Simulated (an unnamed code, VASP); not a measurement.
K2S in VASP and in the unnamed code

```
K S
1.0
     0.00000    3.70272    3.70272
     3.70272    0.00000    3.70272
     3.70272    3.70272    0.00000
K S
2 1
Direct
  0.25000 0.25000 0.25000
  0.75000 0.75000 0.75000
  0.00000 0.00000 0.00000
```

Alike in both runs: task single point; functional PBE-based screened hybrid with a share of 0.75 of exact exchange and HFSCREEN = 0.5; k mesh 4 × 4 × 4; no spin polarisation.

```csv
,VASP,unnamed code
version,VASP 6.6.1,unnamed code
potentials or method,"VASP PAW PBE potentials, release 64 (K_sv, S)",plane waves
plane-wave cutoff (eV),400,420
occupations,"gaussian, width 0.01 eV",fixed
valence electrons in the cell,24,24
```

```tsv
	VASP	unnamed code	unnamed code less VASP
gap on the k mesh at the Fermi level (eV)	3.71	3.71	+0.004
pressure (GPa)	-0.2	-0.3	-0.06
```

VASP's potentials were made for PBE, not for PBE-based screened hybrid. The unnamed code's warnings: stress exchange threshold loose, stress scf threshold loose.

Cost of the runs:

- unnamed code: 10 s of wall time on 4 threads of an Arm Neoverse V1, started by `dft run input.yaml --threads 4 --pin off --max-ram 3686MiB --backend cpu --events-out ev --progress --plain --runs-dir out`.

Each time is that of a single run on a shared host, so it is rough. A time includes anything else that the run computed. The unnamed code was a development build.
